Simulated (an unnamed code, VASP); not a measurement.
One calculation of W, two programs

```
CELL_PARAMETERS angstrom
-1.60084 1.60084 1.55352
1.60084 -1.60084 1.55352
1.60084 1.60084 -1.55352
ATOMIC_POSITIONS crystal
W 0.00000 0.00000 0.00000
```

Change from the starting cell: strain +0.015 along x and y, -0.015 along z, atoms carried along.

Alike in both runs: task single point; functional PBEsol; k mesh 26 × 26 × 26; occupations gaussian, width 0.15 eV; no spin polarisation.

```csv
,VASP,unnamed code
version,VASP 6.6.1,unnamed code
potentials or method,"VASP PAW PBE potentials, release 64 (W_sv)","scalar-relativistic, plane waves, PAW"
plane-wave cutoff (eV),520,420
valence electrons in the cell,14,14
```

|  | VASP | unnamed code | unnamed code less VASP |
| --- | --- | --- | --- |
| gap on the k mesh at the Fermi level (eV) | none | none | - |
| pressure (GPa) | -4.0 | -4.5 | -0.57 |
| traceless stress, the component that is largest in VASP (GPa) | 6.46 | 6.46 | +0.003 |

VASP's potentials were made for PBE, not for PBEsol. A gap of «none» marks a metal or a gap that the smearing closes. With one functional, cell and mesh, what is left measures potentials, basis and numerics.

Neither program's run includes spin-orbit coupling.

Time and hardware:

- unnamed code: 16 s of wall time on 2 threads of an Intel Xeon at 2.5 GHz (Skylake/Cascade Lake), started by `dft run input.yaml --threads 2 --pin off --max-ram 5120MiB --backend cpu --events-out ev --progress --plain --runs-dir out`.

Each time is that of a single run on a shared host, so it is rough. A time includes anything else that the run computed. The unnamed code was a development build. These times show the scale of the cost.
